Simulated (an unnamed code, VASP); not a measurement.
Two plane-wave programs on CdTeS4

INCAR

```
SYSTEM = CdTeS4
PREC = Accurate
ENCUT = 600
EDIFF = 1E-6
ISMEAR = 0
SIGMA = 0.1
LREAL = .FALSE.
LASPH = .TRUE.
NELM = 100
ALGO = Normal
ISIF = 3
LWAVE = .FALSE.
LCHARG = .FALSE.
GGA = PE
IBRION = 2
NSW = 90
EDIFFG = -0.04
```

Contents of KPOINTS:

```
Automatic mesh
0
G
  4 4 4
  0 0 0
```

POSCAR

```
CdTeS4
1.0
   -3.1283417400      3.1283417400      4.2792168800
    3.1283417400     -3.1283417400      4.2792168800
    3.1283417400      3.1283417400     -4.2792168800
Cd Te S
1 1 4
Direct
    0.0000000000      0.0000000000      0.0000000000
    0.5000000000      0.5000000000      0.0000000000
    0.5000000000      0.5000000000      0.5000000000
    0.0000000000      0.0000000000      0.5000000000
    0.5000000000      0.0000000000      0.0000000000
    0.0000000000      0.5000000000      0.0000000000
```

Input for the unnamed code:

```yaml
crystal:
  lattice:
    - [-3.12834174, 3.12834174, 4.27921688]
    - [3.12834174, -3.12834174, 4.27921688]
    - [3.12834174, 3.12834174, -4.27921688]
  atoms:
    - { symbol: Cd, position: [0.0, 0.0, 0.0] }
    - { symbol: Te, position: [0.5, 0.5, 0.0] }
    - { symbol: S, position: [0.5, 0.5, 0.5] }
    - { symbol: S, position: [0.0, 0.0, 0.5] }
    - { symbol: S, position: [0.5, 0.0, 0.0] }
    - { symbol: S, position: [0.0, 0.5, 0.0] }
basis:
  ecutwfc: 420
kpoints:
  mp_grid: { grid: [4, 4, 4] }
hamiltonian:
  xc: pbe
scf:
  occupations: { method: gaussian, width: 0.1 }
  lower_state_search: "off"
output:
  forces: true
  stress: true
  eigenvalues: true
relax:
  adjacent_minimum: "off"
  f_tol: 0.04
  max_steps: 70
  cell: { stress_tol: 0.4 }
```

Alike in both runs: task relaxation of cell and atoms; functional PBE; k mesh 4 × 4 × 4; occupations gaussian, width 0.1 eV; no spin polarisation.

|  | VASP | unnamed code |
| --- | --- | --- |
| version | VASP 6.6.1 | unnamed code |
| potentials or method | VASP PAW PBE potentials, release 64 (Cd, Te, S), cutoff 600 eV | scalar-relativistic, plane waves, PAW |
| valence electrons in the cell | 42 | 60 |

```tsv
	VASP	unnamed code	unnamed code less VASP
gap on the k mesh at the Fermi level, each at its own relaxed structure (eV)	none	none	-
relaxed volume (Å³/atom)	22.49	22.42	-0.062
relaxed length of the cell vector where the two differ most in proportion (Å)	5.648	5.644	-0.0043
```

A gap of «none» marks a metal or a gap that the smearing closes. VASP's potentials hold 42 valence electrons a cell and the unnamed code's 60, so a difference there can come from the potentials and not from the codes.

Spin-orbit coupling is off throughout. Noted on VASP's run: the volume moved by over 15 %.

Cost of the runs:

- unnamed code: 59 s of wall time on 1 thread of an Intel Xeon at 2.5 GHz (Skylake/Cascade Lake), started by `dft run input.yaml --threads 1 --pin off --max-ram 2560MiB --backend cpu --events-out ev --progress --plain --runs-dir out`.

Each time is that of a single run on a host shared with other jobs, which can slow it. The unnamed code's time covers its whole relaxation, of 6 steps. The unnamed code was a development build. These times show the scale of the cost.
